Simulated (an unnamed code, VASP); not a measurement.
## Two plane-wave programs on AgI

Contents of INCAR:

```
SYSTEM = AgI
  PREC = Accurate
  ENCUT = 500
  EDIFF = 1E-6
  ISMEAR = -1
  SIGMA = 0.05
  LREAL = .FALSE.
  LASPH = .TRUE.
  NELM = 120
  ALGO = Normal
  ISIF = 2
  LWAVE = .FALSE.
  LCHARG = .FALSE.
  NBANDS = 16
  GGA_COMPAT = .FALSE.
```

The input KPOINTS:

```
Automatic mesh
0
G
  7 7 7
  0 0 0
```

The input POSCAR:

```
AgI
1.0
    0.0000000000      3.2999768998      3.2999768998
    3.2999768998      0.0000000000      3.2999768998
    3.2999768998      3.2999768998      0.0000000000
I Ag
1 1
Direct
    0.7500000000      0.7500000000      0.7500000000
    0.0000000000      0.0000000000      0.0000000000
```

input.yaml

```yaml
crystal:
  lattice:
    - [0.0, 3.2999768998, 3.2999768998]
    - [3.2999768998, 0.0, 3.2999768998]
    - [3.2999768998, 3.2999768998, 0.0]
  atoms:
    - { symbol: I, position: [0.75, 0.75, 0.75] }
    - { symbol: Ag, position: [0.0, 0.0, 0.0] }
hamiltonian:
  xc: lda
  pseudopotentials: { kind: paw }
kpoints:
  mp_grid: { grid: [7, 7, 7] }
scf:
  occupations: { method: fermi_dirac, width: 0.05 }
output:
  forces: true
  stress: true
  eigenvalues: true
  write_density: true
  write_potential: true
  elf: true
  volumetric_format: npy
```

Alike in both runs: task single point; functional LDA; k mesh 7 × 7 × 7; occupations fermi-dirac, width 0.05 eV; no spin polarisation.

|  | VASP | unnamed code |
| --- | --- | --- |
| version | VASP 6.6.1 | unnamed code |
| potentials or method | VASP PAW LDA potentials, release 64 (I, Ag) | unnamed-code PAW |
| plane-wave cutoff (eV) | 500 | 420 |
| valence electrons in the cell | 18 | 36 |

The unnamed code gave:

| Item | Value |
| --- | --- |
| gap on the k mesh at the Fermi level (eV) | 1.06 |
| least direct gap on the mesh (eV) | 1.06 |
| pressure (GPa) | -3.5 |

Q: Which values does VASP return?

A: gap on the k mesh at the Fermi level (eV): 1.09; least direct gap on the mesh (eV): 1.09; pressure (GPa): -3.5.

LDA's correlation is that of Perdew and Zunger in VASP and of Perdew and Wang (1992) in the unnamed code. VASP's potentials hold 18 valence electrons a cell and the unnamed code's 36, so a difference there can come from the potentials and not from the codes.

Spin-orbit coupling is off throughout. Noted on the unnamed code's run: odd divisions of the mesh miss points on the zone boundary, where band edges often lie, so the gap on the mesh can be too wide.

Run times:

|  | VASP | unnamed code |
| --- | --- | --- |
| wall time | not given | 11 s |
| run on | 1 core | 2 threads |
| processor | Intel Xeon 8259CL | Intel Xeon at 2.5 GHz (Skylake/Cascade Lake) |
| launch command | `mpirun -np 1 vasp_std > vasp.out` | `dft run input.yaml --threads 2 --pin off --max-ram 5632MiB --backend cpu --events-out ev --progress --plain --runs-dir out` |

Each run was timed once on a shared host, so it is rough. A run may also have computed things that aren't shown. The unnamed code was a development build. These times show the scale of the cost.
